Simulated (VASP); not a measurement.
Input of a VASP 6.6.1 run:

INCAR

```
SYSTEM = Hf4Si4CO16
ALGO = Normal ; EDIFF = 1E-6
ENCUT = 520 ; GGA = PE
GGA_COMPAT = .False. ; ISIF = 2
ISMEAR = -1 ; LASPH = .True.
LCHARG = .False. ; LREAL = .False.
LWAVE = .False. ; NBANDS = 96
NELM = 120 ; PREC = Accurate
SIGMA = 0.01
```

File KPOINTS:

```
Automatic mesh
0
Gamma
  1 1 1
  0.25 0.25 0.25
```

POSCAR

```
Hf4Si4CO16
1.0
    6.6465279200      0.0000000000      0.0000000000
    0.0000000000      6.6465279200      0.0000000000
    0.0000000000      0.0000000000      6.0147349600
Hf Si O C
4 4 16 1
Direct
    0.0061406497     -0.0107102537     -0.0025347750
    0.4818473703      0.4950607354      0.5206131311
    0.0337513064      0.4864189301      0.2296721317
    0.4967301785     -0.0108778600      0.7465135255
   -0.0098322012      0.4797744083      0.7581838652
    0.5012915074     -0.0063938647      0.2504840213
    0.0005219266     -0.0103464547      0.4960585994
    0.4804341512      0.4770371897     -0.0219319722
    0.0115165393      0.8112398029      0.3097286933
    0.4433803687      0.2952649900      0.8079782455
    0.1577482277      0.4949599309      0.5578320611
    0.6849985518     -0.0090894074      0.0662351712
    0.3189438193     -0.0116781274      0.0692123598
    0.7691355639      0.4632442739      0.6588005999
   -0.0034935534      0.1786186734      0.3191640218
    0.4644275985      0.6750041607      0.8213613788
    0.3425477223      0.4934753964      0.1975965704
    0.8157906000     -0.0140781775      0.6791196997
    0.0229503286      0.6729427836      0.9277635735
    0.5066394124      0.1828189116      0.4244456351
    0.0552145428      0.2950748155      0.9244146312
    0.4913257026      0.8149203712      0.4388728710
    0.1838686326     -0.0156266552      0.6766121911
    0.7245501799      0.5522507457      0.2912804989
    0.7299806844      0.4667984604      0.1021611100
```

Potentials or basis: VASP PAW PBE potentials, release 64 (Hf_pv, Si, O, C).

The run is started by

```console
$ cat potpaw_PBE.64/Hf_pv/POTCAR potpaw_PBE.64/Si/POTCAR potpaw_PBE.64/O/POTCAR potpaw_PBE.64/C/POTCAR > POTCAR
$ mpirun -np 1 vasp_std > vasp.out
```

(1) Estimate the band gap on the k mesh.

(2) Predict the largest force.

(3) Estimate the pressure.

Results:

(1) 1.75 eV.

(2) 0.422 eV/Å.

(3) 7.5 GPa.

Caveat: spin-orbit coupling is left out, which moves the levels of the heavy elements.

The PBE single point behind this (25 atoms in its input) needed 3.2 min (wall time) on one MPI rank of Intel Xeon 8481C. The host was shared with other jobs.
